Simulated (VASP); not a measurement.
Runs of VASP 6.6.1 on Zn. The structure is that of space group P6_3/mmc (No. 194), or close to it. The cells are those of the table. 

| cell | further INCAR settings | gap on the mesh (eV) | pressure (GPa) |
| --- | --- | --- | --- |
| a = 2.505, b = 2.505, c = 4.947 Å, angles 90.0, 90.0, 120.0°, 2 atoms | ALGO = Fast; EDIFF = 1e-06; NBANDS = 19 | none | (b) |
| a = 2.745, b = 2.745, c = 4.947 Å, angles 90.0, 90.0, 120.0°, 2 atoms | ALGO = Fast; EDIFF = 1e-07; NBANDS = 19 | none | -3.8 |
| a = 2.585, b = 2.585, c = 4.947 Å, angles 90.0, 90.0, 120.0°, 2 atoms | ALGO = Fast; EDIFF = 1e-07; NBANDS = 19 | none | 6.2 |
| a = 2.545, b = 2.545, c = 4.947 Å, angles 90.0, 90.0, 120.0°, 2 atoms | ALGO = Fast; EDIFF = 1e-07; NBANDS = 19 | none | (a) |
| a = 2.805, b = 2.805, c = 4.947 Å, angles 90.0, 90.0, 120.0°, 2 atoms | ALGO = Fast; EDIFF = 1e-06; NBANDS = 19 | none | -5.9 |

Alike in all rows: task single point; level PBE; potentials or basis VASP PAW PBE potentials, release 64 (Zn); no spin polarisation; k mesh 24 × 24 × 10; cutoff (eV) 520; smearing gaussian 0.15 eV.

Q: Fill in the values left out.

A: (a) 10.3; (b) 15.3.

Caveats: the cell stands under tension (at least some runs); the stress differs along the axes, from 8 to 19 GPa (at least some runs); the cell stands under pressure (at least some runs); the stress differs along the axes, from 6 to 13 GPa (at least some runs).

A gap of «none» marks levels without a gap at the run's occupations.

Cost: 5 timed runs behind this (PBE single point; inputs of 2 atoms) took 4.2 to 5.8 min of wall time each (median 5.2 min), on one MPI rank of Intel Xeon 8259CL. Launch command: `mpirun -np 1 vasp_std > vasp.out`. The hosts were shared with other jobs, which can slow a run.
